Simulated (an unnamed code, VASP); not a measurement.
**SrAl2Os in VASP and in the unnamed code**

Contents of INCAR:

```
SYSTEM = SrAl2Os
PREC     = Accurate       ! precision mode
ENCUT    = 520            ! plane-wave cutoff, eV
EDIFF    = 1E-6           ! SCF threshold, eV
ISMEAR   = 0              ! smearing method
SIGMA    = 0.1            ! smearing width, eV
LREAL    = .False.        ! projectors in reciprocal space
LASPH    = .True.         ! aspherical terms in the spheres
NELM     = 150            ! most SCF steps
ALGO     = Fast           ! electronic algorithm
ISIF     = 2              ! what is computed and relaxed
LWAVE    = .False.        ! write WAVECAR
LCHARG   = .True.         ! write CHGCAR
ISPIN    = 2              ! spin polarisation
MAGMOM   = 0 0 0 1        ! initial moments
LORBIT   = 11             ! projections on sites
LMAXMIX  = 4              ! l up to which the mixer works
GGA      = PE             ! functional
LELF     = .True.         ! ELF
LVHAR    = .True.       
NBANDS   = 24             ! bands
```

KPOINTS

```
regular mesh
0
Gamma
  6 6 2
  0 0 0
```

The input POSCAR:

```
SrAl2Os
1.0
    3.2676704728      0.0000000000      0.0000000000
   -1.6338352364      2.8298856407      0.0000000000
    0.0000000000      0.0000000000      9.0241127469
Sr Al Os
1 2 1
Direct
    0.3333333333      0.6666666667      0.5000000000
    0.0000000000      0.0000000000      0.8099305650
    0.0000000000      0.0000000000      0.1900694350
    0.3333333333      0.6666666667      0.0000000000
```

Input for the unnamed code:

```yaml
crystal:
  lattice:
    - [3.2676704728, 0.0, 0.0]
    - [-1.6338352364, 2.8298856407, 0.0]
    - [0.0, 0.0, 9.0241127469]
  atoms:
    - { symbol: Sr, position: [0.3333333333, 0.6666666667, 0.5] }
    - { symbol: Al, position: [0.0, 0.0, 0.809930565] }
    - { symbol: Al, position: [0.0, 0.0, 0.190069435] }
    - { symbol: Os, position: [0.3333333333, 0.6666666667, 0.0], spin: 1.0 }
basis:
  ecutwfc: 420
kpoints:
  mp_grid: { grid: [6, 6, 2] }
hamiltonian:
  xc: pbe
scf:
  occupations: { method: gaussian, width: 0.1 }
  lower_state_search: "off"
output:
  forces: true
  stress: true
  eigenvalues: true
  populations: true
magnetization:
  spin_polarized: true
```

Alike in both runs: task single point; functional PBE; k mesh 6 × 6 × 2; occupations gaussian, width 0.1 eV; collinear spin.

|  | VASP | unnamed code |
| --- | --- | --- |
| version | VASP 6.6.1 | unnamed code |
| potentials or method | VASP PAW PBE potentials, release 64 (Sr_sv, Al, Os) | scalar-relativistic, plane waves, PAW |
| plane-wave cutoff (eV) | 520 | 420 |
| valence electrons in the cell | 24 | 32 |

The unnamed code gave:

| Item | Value |
| --- | --- |
| gap on the k mesh at the Fermi level (eV) | none |
| pressure (GPa) | -0.1 |
| traceless stress, the component that is largest in VASP (GPa) | 0.08 |
| rms of the force components (eV/Å) | 0.005 |
| net moment per atom (μB) | 0.00 |

Q: Estimate VASP's values.

A: gap on the k mesh at the Fermi level (eV): none; pressure (GPa): 0.0; traceless stress, the component that is largest in VASP (GPa): 0.01; rms of the force components (eV/Å): 0.000; net moment per atom (μB): 0.00.

Atom by atom the forces differ by 0.005 eV/Å (rms over components). A gap of «none» marks a metal or a gap that the smearing closes. With one functional, cell and mesh, what is left measures potentials, basis and numerics. VASP's potentials hold 24 valence electrons a cell and the unnamed code's 32, so a difference there can come from the potentials and not from the codes. The unnamed code's warnings: seeded moment not kept.

The k mesh is coarse, so the values compare programs but aren't converged. Neither program's run includes spin-orbit coupling.

Run times:

- unnamed code: 11 s of wall time on 1 thread of an Arm Neoverse V1, started by `dft run input.yaml --threads 1 --pin off --max-ram 2048MiB --backend cpu --events-out ev --progress --plain --runs-dir out`.

Each time is that of a single run on a host shared with other jobs, which can slow it. A time includes anything else that the run computed. The unnamed code was a development build.
